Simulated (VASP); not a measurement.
Input of a VASP 6.6.1 run:

Contents of INCAR:

```
SYSTEM = Si4Ge
  PREC = Accurate
  ENCUT = 500
  EDIFF = 1E-6
  ISMEAR = 0
  SIGMA = 0.2
  LREAL = .False.
  LASPH = .True.
  NELM = 120
  ALGO = Normal
  ISIF = 2
  LWAVE = .False.
  LCHARG = .False.
  GGA = PE
  NBANDS = 23
  GGA_COMPAT = .False.
```

The input KPOINTS:

```
regular mesh
0
Gamma
  4 4 4
  0 0 0
```

The input POSCAR:

```
Si4Ge
1.0
   -2.8593220784      2.8593220784      2.8593220784
    2.8593220784     -2.8593220784      2.8593220784
    2.8593220784      2.8593220784     -2.8593220784
Si Ge
4 1
Direct
    0.0000000000      0.5000553268      0.0000000000
    0.4999446732      0.4999446732      0.4999446732
    0.0000000000      0.0000000000      0.5000553268
    0.5000553268      0.0000000000      0.0000000000
    0.0000000000      0.0000000000      0.0000000000
```

Potentials or basis: VASP PAW PBE potentials, release 64 (Si, Ge_d).

Run with:

```console
$ cat potpaw_PBE.64/Si/POTCAR potpaw_PBE.64/Ge_d/POTCAR > POTCAR
$ mpirun -np 1 vasp_std > vasp.out
```

Q: Predict the band gap on the k mesh.

A: Zero (bands 15 and 16 overlap by 2.79 eV).

Q: Predict the pressure.

A: 0.7 GPa.

Forces in eV/Å, atoms in the order of the input:
```
Si  -0.001  0.001 -0.001
Si   0.001  0.001  0.001
Si  -0.001 -0.001  0.001
Si   0.001 -0.001 -0.001
Ge   0.000  0.000  0.000
```

Caveat: the k points lie up to 0.39 Å⁻¹ apart, too coarse for converged energies and pressures of a metal.

The PBE single point behind this (5 atoms in its input) took 24 s (wall time) on one MPI rank of Intel Xeon 8259CL. The host was shared with other jobs.
